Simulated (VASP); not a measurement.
# C: single point with LDA

Crystal: C.

```
CELL_PARAMETERS angstrom
2.45420 0.00000 0.00000
-1.22710 2.12540 0.00000
0.00000 0.00000 2.22390
ATOMIC_POSITIONS crystal
C 0.33333 0.66667 0.25000
C 0.66667 0.33333 0.75000
```

* Program: VASP 6.6.1
* Task: single point
* Functional: LDA
* Potentials or basis: VASP PAW LDA potentials, release 64 (C)
* Cutoff: 600 eV
* k mesh: 23 × 23 × 12
* Occupations: fermi-dirac, width 0.05 eV
* Spin: no spin polarisation
* Dipole correction: no
* Further INCAR settings: ALGO = Normal; EDIFF = 1e-06; NBANDS = 11

The pressure is 0.5 GPa. The band gap on the k mesh is zero (bands 4 and 5 overlap by 8.94 eV).

Stress tensor (GPa, compression positive):
```
0.39 0.00 0.00
0.00 0.39 0.00
0.00 0.00 0.61
```

Levels at points of the mesh, in eV from the Fermi level:
```csv
k point,band 1,band 2,band 3,band 4,band 5,band 6,band 7,band 8
"(0.00, 0.00, 0.00)",-21.41,-1.89,-0.98,-0.98,6.08,6.08,6.23,12.83
"(0.00, 0.00, 0.50)",-15.29,-15.29,3.76,3.76,3.76,3.76,9.15,9.15
```

Run time: 26 s on 1 thread of Intel(R) Xeon(R) Processor (Emerald Rapids) (shared host), peak memory 0.15 GiB.
